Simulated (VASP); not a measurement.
**PbF2: single point with PBEsol**

The system is PbF2.

```
Pb F
1.0
     6.10333    0.00000    0.00000
     0.00000    3.04156    3.05091
     0.00000   -3.04156    3.05091
Pb F
2 4
Direct
  0.50000 0.97748 0.97748
  0.00000 0.47748 0.47748
  0.76477 0.97361 0.45867
  0.23523 0.45867 0.97361
  0.73523 0.47361 0.95867
  0.26477 0.95867 0.47361
```

```
Program             : VASP 6.6.1
Task                : single point
Functional          : PBEsol
Potentials or basis : VASP PAW PBE potentials, release 64 (Pb_d, F)
Cutoff              : 520 eV
k mesh              : 4 × 6 × 6
Occupations         : gaussian, width 0.01 eV
Spin                : no spin polarisation
```

```yaml
Pressure: -5.9 GPa
Largest_force: 0.026 eV/Å
Band_gap_on_the_k_mesh: 4.28 eV
```

Forces in eV/Å, atoms in the order of the input:
```
Pb   0.000  0.000  0.004
Pb   0.000  0.000  0.004
F   -0.011 -0.024 -0.002
F    0.011  0.024 -0.002
F    0.011 -0.024 -0.002
F   -0.011  0.024 -0.002
```

Stress tensor (GPa, compression positive):
```
-5.94  0.00  0.00
 0.00 -5.85  0.00
 0.00  0.00 -5.95
```

Levels at points of the mesh, in eV from the valence-band top:
| k point | band 26 | band 27 | band 28 | band 29 | band 30 | band 31 |
| --- | --- | --- | --- | --- | --- | --- |
| (0.00, 0.00, 0.00) | -1.17 | -1.11 | -0.16 | 4.28 | 6.52 | 6.58 |
| (0.50, 0.00, 0.00) | -1.25 | -0.81 | -0.81 | 4.95 | 4.95 | 7.08 |
| (0.00, 0.50, 0.00) | -1.24 | -0.19 | -0.19 | 5.33 | 5.33 | 6.45 |
| (0.50, 0.50, 0.00) | -1.68 | 0.00 | 0.00 | 4.91 | 4.91 | 7.21 |
| (0.00, 0.50, 0.50) | -1.14 | -0.13 | -0.12 | 4.29 | 4.29 | 7.38 |
| (0.50, 0.50, 0.50) | -1.12 | 0.00 | 0.00 | 5.79 | 5.79 | 5.80 |

Run time: 85 s on 1 thread of Intel(R) Xeon(R) Platinum 8488C (Sapphire Rapids) (shared host), peak memory 0.28 GiB.

Caveat: the cell stands under tension; the PAW data sets were made with another functional, which shifts forces and pressure a little; spin-orbit coupling is left out, which moves the levels of the heavy elements. A k mesh can miss the band edges.
